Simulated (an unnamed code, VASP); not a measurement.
## Two plane-wave programs on PbSe

File INCAR:

```
ALGO = Normal
EDIFF = 1E-6
ENCUT = 500
GGA = PE
GGA_COMPAT = False
ISIF = 2
ISMEAR = 0
LASPH = True
LCHARG = False
LREAL = False
LWAVE = False
NBANDS = 17
NELM = 120
PREC = Accurate
SIGMA = 0.02
```

The input KPOINTS:

```
k-points
0
Gamma
  6 6 6
```

POSCAR

```
PbSe
1.0
   -0.0306065000      3.0606500000      3.0606500000
    3.0606500000     -0.0306065000      3.0606500000
    3.0300435000      3.0300435000      0.0000000000
Pb Se
1 1
Direct
    0.0000000000      0.0000000000      0.0000000000
    0.5000000000      0.5000000000      0.5000000000
```

Input for the unnamed code:

```yaml
crystal:
  lattice:
    - [-0.0306065, 3.06065, 3.06065]
    - [3.06065, -0.0306065, 3.06065]
    - [3.0300434999999997, 3.0300434999999997, 0.0]
  atoms:
    - { symbol: Pb, position: [0.0, 0.0, 0.0] }
    - { symbol: Se, position: [0.5, 0.5, 0.5] }
basis:
  ecutwfc: 450.0
kpoints:
  mp_grid:
    grid: [6, 6, 6]
hamiltonian:
  xc: pbe
scf:
  occupations:
    method: gaussian
    width: 0.02
output:
  stress: true
```

Alike in both runs: task single point; functional PBE; k mesh 6 × 6 × 6; occupations gaussian, width 0.02 eV; no spin polarisation.

```csv
,VASP,unnamed code
version,VASP 6.6.1,unnamed code
potentials or method,"VASP PAW PBE potentials, release 64 (Pb_d, Se), cutoff 500 eV","plane waves, PAW"
valence electrons in the cell,20,30
```

|  | VASP | unnamed code | unnamed code less VASP |
| --- | --- | --- | --- |
| pressure (GPa) | 2.4 | 2.4 | +0.02 |
| traceless stress, the component that is largest in VASP (GPa) | 0.34 | 0.34 | 0.000 |

With one functional, cell and mesh, what is left measures potentials, basis and numerics. VASP's potentials hold 20 valence electrons a cell and the unnamed code's 30, so a difference there can come from the potentials and not from the codes.

Spin-orbit coupling is off throughout.
